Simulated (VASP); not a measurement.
A run of VASP 6.6.1 is set up as follows.

INCAR

```
PREC = Accurate ; ENCUT = 520
EDIFF = 1E-6 ; ISMEAR = -1
SIGMA = 0.1 ; LREAL = False
LASPH = True ; NELM = 100
ALGO = Normal ; ISIF = 2
LWAVE = False ; LCHARG = False
GGA = PE ; NBANDS = 34
```

Contents of KPOINTS:

```
regular mesh
0
Gamma
  5 5 3
```

The input POSCAR:

```
VAsF
1.0
    3.3284380000      0.0000000000      0.0000000000
    0.0000000000      3.3284380000      0.0000000000
    0.0000000000      0.0000000000      7.5317970000
As F V
2 2 2
Direct
    0.2500000000      0.2500000000      0.6117000000
    0.7500000000      0.7500000000      0.3883000000
    0.7500000000      0.2500000000      0.0000000000
    0.2500000000      0.7500000000      0.0000000000
    0.2500000000      0.2500000000      0.2558000000
    0.7500000000      0.7500000000      0.7442000000
```

Potentials or basis: VASP PAW PBE potentials, release 64 (As, F, V_sv).

The run is started by

```sh
$ cat potpaw_PBE.64/As/POTCAR potpaw_PBE.64/F/POTCAR potpaw_PBE.64/V_sv/POTCAR > POTCAR
$ mpirun -np 1 vasp_std > vasp.out
```

Q: What does it give for the pressure?

A: -7.4 GPa.

Q: Estimate the largest force.

A: 3.031 eV/Å.

Q: What does it give for the band gap on the k mesh?

A: Zero (band 25 reaches 6.75 eV, above the bottom of band 26 at 6.15 eV).

Forces on the atoms (eV/Å):
```
As   0.000  0.000 -0.172
As   0.000  0.000  0.172
F    0.000  0.000  0.000
F    0.000  0.000  0.000
V    0.000  0.000 -3.031
V    0.000  0.000  3.031
```

Caveat: the k points lie up to 0.38 Å⁻¹ apart; the run has no spin polarisation; forces of over 1 eV/Å act on the atoms, so gaps and moduli don't describe the material at rest. With open d or f shells a metallic result of PBE can be an artefact of self-interaction; +U or a hybrid may open a gap.

Cost: the PBE single point behind this (6 atoms in its input) needed 43 s on one MPI rank of Intel Xeon 6975P-C. The host was shared with other jobs, which can slow a run.
